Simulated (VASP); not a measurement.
# MoS2 (m.a) in VASP: single point with PBEsol+D4

Aim: the single point of MoS2 (m.a) with PBEsol+D4.

All numbers are computed with VASP 6.6.1; they aren't measurements. Logs are shortened: lines on timing, memory, paths and dates and some standing lists are left out, and cuts for length are marked.

## Step 1: The cell of the first run

The cell holds a slab with vacuum, 3 atoms: a = 3.155 Å, b = 3.155 Å, c = 24.520 Å, α = 90.00°, β = 90.00°, γ = 120.00°.

## Step 2: Single point, PBEsol+D4

Input file INCAR:

```
SYSTEM = MoS2
PREC     = Accurate       ! precision mode
ENCUT    = 400            ! plane-wave cutoff, eV
EDIFF    = 1E-6           ! SCF threshold, eV
ISMEAR   = 0              ! smearing method
SIGMA    = 0.04           ! smearing width, eV
LREAL    = .FALSE.        ! projectors in reciprocal space
LASPH    = .TRUE.         ! aspherical terms in the spheres
NELM     = 120            ! most SCF steps
ALGO     = Normal         ! electronic algorithm
ISIF     = 2              ! what is computed and relaxed
LWAVE    = .FALSE.        ! write WAVECAR
LCHARG   = .TRUE.         ! write CHGCAR
LDIPOL   = .TRUE.       
IDIPOL   = 3            
DIPOL    = 0.5 0.5 0.377
GGA      = PS             ! functional
IVDW     = 13             ! dispersion correction
LELF     = .TRUE.         ! ELF
LVHAR    = .TRUE.       
LVACPOTAV= .TRUE.       
NBANDS   = 20             ! bands
GGA_COMPAT= .FALSE.      
NELMDL   = -8
```

Input file KPOINTS:

```
Automatic mesh
0
G
  12 12 1
  0 0 0
```

Input file POSCAR:

```
MoS2
1.0
    3.1552993698      0.0000000000      0.0000000000
   -1.5776496849      2.7325694108      0.0000000000
    0.0000000000      0.0000000000     24.5200000000
S Mo
2 1
Direct
    0.6666666667      0.3333333333      0.3134562382
    0.6666666667      0.3333333333      0.4399237044
    0.3333333333      0.6666666667      0.3766736547
```

Potentials or basis: VASP PAW PBE potentials, release 64 (S, Mo_sv).

On the command line:

```bash
$ cat potpaw_PBE.64/S/POTCAR potpaw_PBE.64/Mo_sv/POTCAR > POTCAR
$ mpirun -np 1 vasp_std > vasp.out
```

OUTCAR:

```text
SYSTEM = MoS2
   PREC = Accurate
   ENCUT = 400
   EDIFF = 1E-6
   ISMEAR = 0
   LREAL = .FALSE.
   LASPH = .TRUE.
   NELM = 120
   ISIF = 2
   GGA = PS
   IVDW = 13
   NELMDL = -8

 ion  position               nearest neighbor table
   1  0.667  0.333  0.313-   3 2.39   3 2.39   3 2.39
   2  0.667  0.333  0.440-   3 2.39   3 2.39   3 2.39
   3  0.333  0.667  0.377-   1 2.39   1 2.39   1 2.39   2 2.39   2 2.39   2 2.39

  LATTYP: Found a hexagonal cell.
 ALAT       =     3.1552993698
 C/A-ratio  =     7.7710534331

  Lattice vectors:

 A1 = (   3.1552993698,   0.0000000000,   0.0000000000)
 A2 = (  -1.5776496849,   2.7325694108,   0.0000000000)
 A3 = (   0.0000000000,   0.0000000000,  24.5200000000)

Analysis of symmetry for initial positions (statically):
=====================================================================
 Subroutine PRICEL returns:
 Original cell was already a primitive cell.

 Routine SETGRP: Setting up the symmetry group for a
 hexagonal supercell.

 Subroutine GETGRP returns: Found  6 space group operations
 (whereof  6 operations were pure point group operations)
 out of a pool of 24 trial point group operations.

The static configuration has the point symmetry C_3v.

Analysis of symmetry for dynamics (positions and initial velocities):
=====================================================================
 Subroutine PRICEL returns:
 Original cell was already a primitive cell.

 Routine SETGRP: Setting up the symmetry group for a
 hexagonal supercell.

 Subroutine GETGRP returns: Found  6 space group operations
 (whereof  6 operations were pure point group operations)
 out of a pool of 24 trial point group operations.

The dynamic configuration has the point symmetry C_3v.

 Subroutine INISYM returns: Found  6 space group operations
 (whereof  6 operations are pure point group operations),
 and found     1 'primitive' translations

----------------------------------------------------------------------------------------

                                     Primitive cell

  volume of cell :     211.4133

  direct lattice vectors                    reciprocal lattice vectors
     3.155299370  0.000000000  0.000000000     0.316927138  0.182977969  0.000000000
    -1.577649685  2.732569411  0.000000000     0.000000000  0.365955937  0.000000000
     0.000000000  0.000000000 24.520000000     0.000000000  0.000000000  0.040783034

  length of vectors
     3.155299370  3.155299370 24.520000000     0.365955937  0.365955937  0.040783034

[... 81 lines left out ...]
   NFREE  =      0    steps in history (QN), initial steepest desc. (CG)
   ISIF   =      2    stress and relaxation
   ISYM   =      2    0-nonsym 1-usesym 2-fastsym
   POTIM  = 0.5000    time-step for ionic-motion
   TEBEG  =    0.0;   TEEND  =   0.0 temperature during run
   PSTRESS=    0.0 pullay stress
   NELECT =      26.0000    total number of electrons
   NUPDOWN=      -1.0000    fix difference up-down
   EMIN   =  10.00;   EMAX   =-10.00  energy-range for DOS
   EFERMI =   0.00;   METHOD = LEGACY
   ISMEAR =     0;   SIGMA  =   0.04  broadening in eV -4-tet -1-fermi 0-gaus
   EFERMI_NEDOS =   21; number of points for ismear=-14 and -15
   IALGO  =     38    algorithm
   IMIX   =      4    mixing-type and parameters
     AMIX     =   0.40;   BMIX     =  1.00
     AMIX_MAG =   1.60;   BMIX_MAG =  1.00
  volume/ion in A,a.u.               =      70.47       475.56
  Fermi-wavevector in a.u.,A,eV,Ry     =   0.814120  1.538464  9.017829  0.662792
  Thomas-Fermi vector in A             =   1.923969
   LORBIT       =      0    0 simple, 1 ext, 2 COOP (PROOUT), +10 PAW based schemes
   GGA     = PS    functional components
   LHFCALC =     F    Hartree Fock is set to
   AEXX    =    0.0000 exact exchange contribution
   IVDW    =    13    specifies the selected vdW correction
   LEPSILON=     F    determine dielectric tensor
   LRPA    =     F    only Hartree local field effects (RPA)
 non-spin polarized calculation
 Gauss-broadening in eV      SIGMA  =   0.04
  energy-cutoff  :      400.00
  volume of cell :      211.41
 maximum number of plane-waves:      3862
 NGX is ok and might be reduce to    24
   NGX = 11   NGY = 11   NGZ = 79

 dipolmoment           0.000000      0.000000      0.000028 electrons x Angstroem

 number of electron      25.9999998 magnetization

 dipolmoment           0.000000      0.000000     -0.000031 electrons x Angstroem

 Free energy of the ion-electron system (eV)
  ---------------------------------------------------
  ext. energy  EPLUGINS =         0.00000000
  ---------------------------------------------------
  free energy    TOTEN  =       -23.42093131 eV

  energy without entropy =      -23.42093131  energy(sigma->0) =      -23.42093131

 E-fermi :  -2.4239     XC(G=0):  -3.1568

 val. band max:       -2.7521264619   @ k =   0.3333   0.3333   0.0000
 cond. band min:      -1.0020425343   @ k =   0.3333   0.3333   0.0000
 fundamental gap:      1.7500839275
 Fermi energy:        -2.4238623003

 k-point     1 :       0.0000    0.0000    0.0000
  band No.  band energies     occupation
      1     -63.4467      2.00000
      2     -37.6526      2.00000
      3     -37.4081      2.00000
      4     -37.4081      2.00000
      5     -16.9310      2.00000
      6     -15.5521      2.00000
[... 426 lines left out ...]
     19       4.9146      0.00000
     20       6.9271      0.00000

------------------------ aborting loop because EDIFF is reached ----------------------------------------

  DFT-D4 for vdW energy calculation

  Edisp (eV):   -0.50569

  FORCE on cell =-STRESS in cart. coord.  units (eV):
  Direction    XX          YY          ZZ          XY          YZ          ZX
  --------------------------------------------------------------------------------------
  -------------------------------------------------------------------------------------
  Total      -0.96815    -0.96815    -0.07936     0.00000     0.00000     0.00000
  in kB      -7.33701    -7.33701    -0.60142     0.00000     0.00000     0.00000
  external pressure =       -5.09 kB  Pullay stress =        0.00 kB

 VOLUME and BASIS-vectors are now :
 -----------------------------------------------------------------------------
  energy-cutoff  :      400.00
  volume of cell :      211.41
      direct lattice vectors                 reciprocal lattice vectors
     3.155299370  0.000000000  0.000000000     0.316927138  0.182977969  0.000000000
    -1.577649685  2.732569411  0.000000000     0.000000000  0.365955937  0.000000000
     0.000000000  0.000000000 24.520000000     0.000000000  0.000000000  0.040783034

 POSITION                                       TOTAL-FORCE (eV/Angst)
 -----------------------------------------------------------------------------------
      1.57765      0.91086      7.68595        -0.000000      0.000000     -0.014543
      1.57765      0.91086     10.78693         0.000000      0.000000      0.001981
     -0.00000      1.82171      9.23604         0.000000      0.000000      0.012563
 -----------------------------------------------------------------------------------
    total drift:                                0.000000     -0.000000     -0.000013

  FREE ENERGIE OF THE ION-ELECTRON SYSTEM (eV)
  ---------------------------------------------------
  free  energy   TOTEN  =       -23.9266236127 eV

  energy  without entropy=      -23.9266236127  energy(sigma->0) =      -23.92662361

 vacuum level on the upper side and lower side of the slab         3.217         3.217
```

OSZICAR:

```text
N       E                     dE             d eps       ncg     rms          rms(c)
DAV:   1     0.124528049541E+03    0.12453E+03   -0.12107E+04  1056   0.820E+02
DAV:   2    -0.147408546894E+02   -0.13927E+03   -0.13571E+03  1052   0.200E+02
DAV:   3    -0.247693114244E+02   -0.10028E+02   -0.99688E+01  1040   0.485E+01
[... 18 lines left out ...]
DAV:  22    -0.234209186886E+02   -0.11589E-04   -0.29138E-07   732   0.266E-03    0.126E-03
DAV:  23    -0.234209259640E+02   -0.72755E-05   -0.19757E-07   672   0.155E-03    0.677E-04
DAV:  24    -0.234209296525E+02   -0.36885E-05   -0.10139E-07   676   0.814E-04    0.301E-04
DAV:  25    -0.234209309944E+02   -0.13418E-05   -0.31488E-08   580   0.456E-04    0.201E-04
DAV:  26    -0.234209313111E+02   -0.31678E-06   -0.60628E-09   540   0.240E-04
   1 F= -.23926624E+02 E0= -.23926624E+02  d E =-.224567E-32
```

Run time: 2.5 min. Hardware: 1 thread of AMD EPYC 7R43 (Zen 3), shared host; peak memory 0.23 GiB.

Results:

```yaml
Free_energy: -23.9266 eV
Largest_force: 0.015 eV/Å
Band_gap_on_the_k_mesh: 1.75 eV, direct
Dispersion_energy_per_atom: -0.169 eV
```

Forces on the atoms (eV/Å):
```
S    0.000  0.000 -0.015
S    0.000  0.000  0.002
Mo   0.000  0.000  0.013
```

Levels at points of the mesh, in eV from the valence-band top:
```csv
k point,band 10,band 11,band 12,band 13,band 14,band 15,band 16,band 17
"(0.00, 0.00, 0.00)",-1.78,-1.50,-1.50,0.00,2.87,2.87,3.17,3.17
"(0.50, 0.00, 0.00)",-3.21,-1.87,-0.92,-0.64,2.36,2.89,3.97,4.49
```

Caveat: the PAW data sets were made with another functional, which shifts forces and pressure a little.
